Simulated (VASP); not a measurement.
# Sb (R-3m) in VASP: single point with PBEsol

Aim: the single point of Sb with PBEsol.

Program: VASP 6.6.1. These are calculated values, not measurements. Logs are shortened: lines on timing, memory, paths and dates and some standing lists are left out, and cuts for length are marked.

## (1) The cell of the first run

It takes space group R-3m (No. 166, trigonal). The conventional cell has a = 4.308 Å, b = 4.308 Å, c = 11.274 Å, α = 90.00°, β = 90.00°, γ = 120.00°. Sb (site symmetry 3m) has 6 Sb at 2.92 to 3.34 Å within 3.8 Å.

## (2) Single point, PBEsol

Contents of INCAR:

```
SYSTEM = Sb
  PREC = Accurate
  ENCUT = 500
  EDIFF = 1E-6
  ISMEAR = -1
  SIGMA = 0.05
  LREAL = .FALSE.
  LASPH = .TRUE.
  NELM = 120
  ALGO = Normal
  ISIF = 2
  LWAVE = .FALSE.
  LCHARG = .FALSE.
  GGA = PS
  NBANDS = 12
  GGA_COMPAT = .FALSE.
```

Contents of KPOINTS:

```
Automatic mesh
0
G
  9 9 9
  0 0 0
```

Contents of POSCAR:

```
Sb
1.0
    2.1542000000      1.2437279499      3.7580000000
   -2.1542000000      1.2437279499      3.7580000000
    0.0000000000     -2.4874558998      3.7580000000
Sb
2
Direct
    0.2346877960      0.2346877960      0.2346877960
    0.7653122040      0.7653122040      0.7653122040
```

Potentials or basis: VASP PAW PBE potentials, release 64 (Sb).

Started as:

```sh
cat potpaw_PBE.64/Sb/POTCAR > POTCAR
mpirun -np 1 vasp_std > vasp.out
```

OUTCAR:

```text
SYSTEM = Sb
   PREC = Accurate
   ENCUT = 500
   EDIFF = 1E-6
   ISMEAR = -1
   LREAL = .FALSE.
   LASPH = .TRUE.
   NELM = 120
   ISIF = 2
   GGA = PS

 ion  position               nearest neighbor table
   1  0.235  0.235  0.235-   2 2.92   2 2.92   2 2.92   2 3.34   2 3.34   2 3.34
   2  0.765  0.765  0.765-   1 2.92   1 2.92   1 2.92   1 3.34   1 3.34   1 3.34

  LATTYP: Found a trigonal (rhomboedric) cell.
 ALAT       =     4.5066618304
 COS(alpha) =     0.5430253624

  Lattice vectors:

 A1 = (   2.1542000000,   1.2437279499,   3.7580000000)
 A2 = (  -2.1542000000,   1.2437279499,   3.7580000000)
 A3 = (   0.0000000000,  -2.4874558998,   3.7580000000)

Analysis of symmetry for initial positions (statically):
=====================================================================
 Subroutine PRICEL returns:
 Original cell was already a primitive cell.

 Routine SETGRP: Setting up the symmetry group for a
 trigonal (rhombohedral) supercell.

 Subroutine GETGRP returns: Found 12 space group operations
 (whereof 12 operations were pure point group operations)
 out of a pool of 12 trial point group operations.

The static configuration has the point symmetry D_3d.

Analysis of symmetry for dynamics (positions and initial velocities):
=====================================================================
 Subroutine PRICEL returns:
 Original cell was already a primitive cell.

 Routine SETGRP: Setting up the symmetry group for a
 trigonal (rhombohedral) supercell.

 Subroutine GETGRP returns: Found 12 space group operations
 (whereof 12 operations were pure point group operations)
 out of a pool of 12 trial point group operations.

The dynamic configuration has the point symmetry D_3d.

 Subroutine INISYM returns: Found 12 space group operations
 (whereof 12 operations are pure point group operations),
 and found     1 'primitive' translations

----------------------------------------------------------------------------------------

                                     Primitive cell

  volume of cell :      60.4115

  direct lattice vectors                    reciprocal lattice vectors
     2.154200000  1.243727950  3.758000000     0.232104726  0.134005726  0.088699663
    -2.154200000  1.243727950  3.758000000    -0.232104726  0.134005726  0.088699663
     0.000000000 -2.487455900  3.758000000     0.000000000 -0.268011452  0.088699663

  length of vectors
     4.506661830  4.506661830  4.506661830     0.282307932  0.282307932  0.282307932

  position of ions in fractional coordinates (direct lattice)
     0.234687796  0.234687796  0.234687796
     0.765312204  0.765312204  0.765312204

  ion indices of the primitive-cell ions
   primitive index   ion index
                 1           1
                 2           2

----------------------------------------------------------------------------------------

 KPOINTS: Automatic mesh

Automatic generation of k-mesh.
 Grid dimensions read from file:
 generate k-points for:    9    9    9

 Generating k-lattice:

  Cartesian coordinates                     Fractional coordinates (reciprocal lattice)
     0.025789414  0.014889525  0.009855518     0.111111111  0.000000000  0.000000000
    -0.025789414  0.014889525  0.009855518     0.000000000  0.111111111  0.000000000
     0.000000000 -0.029779050  0.009855518     0.000000000  0.000000000  0.111111111

  Length of vectors
     0.031367548  0.031367548  0.031367548

  Shift w.r.t. Gamma in fractional coordinates (k-lattice)
     0.000000000  0.000000000  0.000000000

 Subroutine IBZKPT returns following result:
 ===========================================

 Found     85 irreducible k-points:

 Following reciprocal coordinates:
            Coordinates               Weight
  0.000000  0.000000  0.000000      1.000000
  0.111111  0.000000 -0.000000      6.000000
  0.222222 -0.000000 -0.000000      6.000000
  0.333333 -0.000000  0.000000      6.000000
  0.444444 -0.000000 -0.000000      6.000000
  0.111111  0.111111 -0.000000      6.000000
[... 16 lines left out ...]
 -0.333333  0.333333  0.000000      6.000000
  0.444444  0.444444 -0.000000      6.000000
 [... further k-points ...]
   k-points           NKPTS =     85   k-points in BZ     NKDIM =     85   number of bands    NBANDS=     12
   number of dos      NEDOS =    301   number of ions     NIONS =      2
   total plane-waves  NPLWV =  46656
   dimension x,y,z NGX =    36 NGY =   36 NGZ =   36
   dimension x,y,z NGXF=    72 NGYF=   72 NGZF=   72
   ions per type =               2
   NGX,Y,Z   is equivalent  to a cutoff of  13.28, 13.28, 13.28 a.u.
   NGXF,Y,Z  is equivalent  to a cutoff of  26.56, 26.56, 26.56 a.u.
 SYSTEM =  Sb
   PREC   = accura    normal or accurate (medium, high low for compatibility)
   ISTART =      0    job   : 0-new  1-cont  2-samecut
   ICHARG =      2    charge: 1-file 2-atom 10-const
   ISPIN  =      1    spin polarized calculation?
   LNONCOLLINEAR =      F non collinear calculations
   LSORBIT =      F    spin-orbit coupling
   LASPH  =      T    aspherical Exc in radial PAW
   ENCUT  =  500.0 eV  36.75 Ry    6.06 a.u.   8.22  8.22  8.22*2*pi/ulx,y,z
   NELM   =    120;   NELMIN=  2; NELMDL= -5     # of ELM steps
   EDIFF  = 0.1E-05   stopping-criterion for ELM
   LREAL  =      F    real-space projection
   EDIFFG = 0.1E-04   stopping-criterion for IOM
   NSW    =      0    number of steps for IOM
   IBRION =     -1    ionic relax: 0-MD 1-quasi-New 2-CG
   NFREE  =      0    steps in history (QN), initial steepest desc. (CG)
   ISIF   =      2    stress and relaxation
   ISYM   =      2    0-nonsym 1-usesym 2-fastsym
   POTIM  = 0.5000    time-step for ionic-motion
   TEBEG  =    0.0;   TEEND  =   0.0 temperature during run
   PSTRESS=    0.0 pullay stress
   NELECT =      10.0000    total number of electrons
   NUPDOWN=      -1.0000    fix difference up-down
   EMIN   =  10.00;   EMAX   =-10.00  energy-range for DOS
   EFERMI =   0.00;   METHOD = LEGACY
   ISMEAR =    -1;   SIGMA  =   0.05  broadening in eV -4-tet -1-fermi 0-gaus
   EFERMI_NEDOS =   21; number of points for ismear=-14 and -15
   IALGO  =     38    algorithm
   IMIX   =      4    mixing-type and parameters
     AMIX     =   0.40;   BMIX     =  1.00
     AMIX_MAG =   1.60;   BMIX_MAG =  1.00
  volume/ion in A,a.u.               =      30.21       203.84
  Fermi-wavevector in a.u.,A,eV,Ry     =   0.898880  1.698637 10.993305  0.807985
  Thomas-Fermi vector in A             =   2.021644
   LORBIT       =      0    0 simple, 1 ext, 2 COOP (PROOUT), +10 PAW based schemes
   GGA     = PS    functional components
   LHFCALC =     F    Hartree Fock is set to
   AEXX    =    0.0000 exact exchange contribution
   IVDW    =     0    specifies the selected vdW correction
   LEPSILON=     F    determine dielectric tensor
   LRPA    =     F    only Hartree local field effects (RPA)
 non-spin polarized calculation
  energy-cutoff  :      500.00
  volume of cell :       60.41
 maximum number of plane-waves:      1554
 NGX is ok and might be reduce to    36

 number of electron      10.0000000 magnetization

 Free energy of the ion-electron system (eV)
  ---------------------------------------------------
  ext. energy  EPLUGINS =         0.00000000
  ---------------------------------------------------
  free energy    TOTEN  =        -9.12009441 eV

  energy without entropy =       -9.11808211  energy(sigma->0) =       -9.11908826

 E-fermi :   7.1060     XC(G=0):  -9.6685

 val. band max:        7.0737390957   @ k =   0.3333   0.2222   0.2222
 cond. band min:       7.1209481860   @ k =   0.4444  -0.0000  -0.0000
 fundamental gap:      0.0472090904
 Fermi energy:         7.1059762592

 k-point     1 :       0.0000    0.0000    0.0000
  band No.  band energies     occupation
      1      -5.5816      2.00000
      2       2.3063      2.00000
      3       5.0341      2.00000
      4       5.3714      2.00000
      5       5.3714      2.00000
      6       9.2899      0.00000
      7       9.8487      0.00000
      8       9.8487      0.00000
      9      12.1683      0.00000
     10      12.1683      0.00000
     11      12.2486      0.00000
     12      13.6263      0.00000

 k-point     2 :       0.1111    0.0000   -0.0000
  band No.  band energies     occupation
      1      -5.4451      2.00000
      2       1.7212      2.00000
      3       5.0849      2.00000
      4       5.3425      2.00000
      5       5.5792      2.00000
      6       9.1901      0.00000
      7       9.4675      0.00000
      8       9.5035      0.00000
      9      11.6832      0.00000
     10      12.0547      0.00000
     11      12.2477      0.00000
     12      14.5738      0.00000

 k-point     3 :       0.2222   -0.0000   -0.0000
  band No.  band energies     occupation
      1      -5.0387      2.00000
      2       0.4784      2.00000
      3       5.1152      2.00000
      4       5.2891      2.00000
      5       5.9695      2.00000
      6       8.5904      0.00000
      7       8.6694      0.00000
      8       8.7415      0.00000
      9      11.8244      0.00000
     10      12.3894      0.00000
     11      12.8992      0.00000
     12      16.4059      0.00000
[... 286 lines left out ...]
 k-point    23 :      -0.3333    0.3333    0.0000
  band No.  band energies     occupation
      1      -2.5312      2.00000
      2      -2.3543      2.00000
      3       2.0610      2.00000
      4       4.2894      2.00000
      5       4.5607      2.00000
      6       9.2609      0.00000
      7       9.6199      0.00000
      8      12.2637      0.00000
      9      12.5588      0.00000
     10      13.5809      0.00000
     11      14.8980      0.00000
     12      17.1254      0.00000

 k-point    24 :       0.4444    0.4444   -0.0000
  band No.  band energies     occupation
      1      -3.3569      2.00000
      2      -0.7388      2.00000
      3       1.8180      2.00000
      4       3.4036      2.00000
      5       3.5333      2.00000
      6       8.6903      0.00000
      7      11.9645      0.00000
      8      12.4836      0.00000
      9      13.5773      0.00000
     10      15.7160      0.00000
     11      16.7691      0.00000
     12      17.9364      0.00000

 [... further k-points ...]

------------------------ aborting loop because EDIFF is reached ----------------------------------------

  FORCE on cell =-STRESS in cart. coord.  units (eV):
  Direction    XX          YY          ZZ          XY          YZ          ZX
  --------------------------------------------------------------------------------------
  -------------------------------------------------------------------------------------
  Total        0.0396356      0.0396356     -0.2191370      0.0000000      0.0000000     -0.0000000
  in kB        1.0511800      1.0511800     -5.8117501      0.0000000      0.0000000     -0.0000000
  external PRESSURE =      -1.2364633 kB  Pullay stress =       0.0000000 kB

 VOLUME and BASIS-vectors are now :
 -----------------------------------------------------------------------------
  energy-cutoff  :      500.00
  volume of cell :       60.41
      direct lattice vectors                 reciprocal lattice vectors
     2.154200000  1.243727950  3.758000000     0.232104726  0.134005726  0.088699663
    -2.154200000  1.243727950  3.758000000    -0.232104726  0.134005726  0.088699663
     0.000000000 -2.487455900  3.758000000     0.000000000 -0.268011452  0.088699663

 POSITION                                       TOTAL-FORCE (eV/Angst)
 -----------------------------------------------------------------------------------
      0.00000      0.00000      2.64587         0.000000     -0.000000      0.043327
      0.00000      0.00000      8.62813         0.000000      0.000000     -0.043327
 -----------------------------------------------------------------------------------
    total drift:                                0.000000     -0.000000      0.000000

  FREE ENERGIE OF THE ION-ELECTRON SYSTEM (eV)
  ---------------------------------------------------
  free  energy   TOTEN  =        -9.1200944118 eV

  energy  without entropy=       -9.1180821124  energy(sigma->0) =       -9.11908826
```

Run time: 46 s. Hardware: 1 thread of Intel Xeon 8481C, shared host; peak memory 0.22 GiB.

What came out:

| Item | Value |
| --- | --- |
| Free energy | -9.1201 eV |
| Pressure | -0.1 GPa |
| Largest force | 0.043 eV/Å |

Forces in eV/Å, atoms in the order of the input:
```
Sb   0.000  0.000  0.043
Sb   0.000  0.000 -0.043
```

Levels at points of the mesh, in eV from the Fermi level:
```csv
k point,band 1,band 2,band 3,band 4,band 5,band 6,band 7,band 8,band 9,band 10
"(0.00, 0.00, 0.00)",-12.69,-4.80,-2.07,-1.73,-1.73,2.18,2.74,2.74,5.06,5.06
```

Caveat: the PAW data sets were made with another functional, which shifts forces and pressure a little; spin-orbit coupling is left out, which moves the levels of the heavy elements.
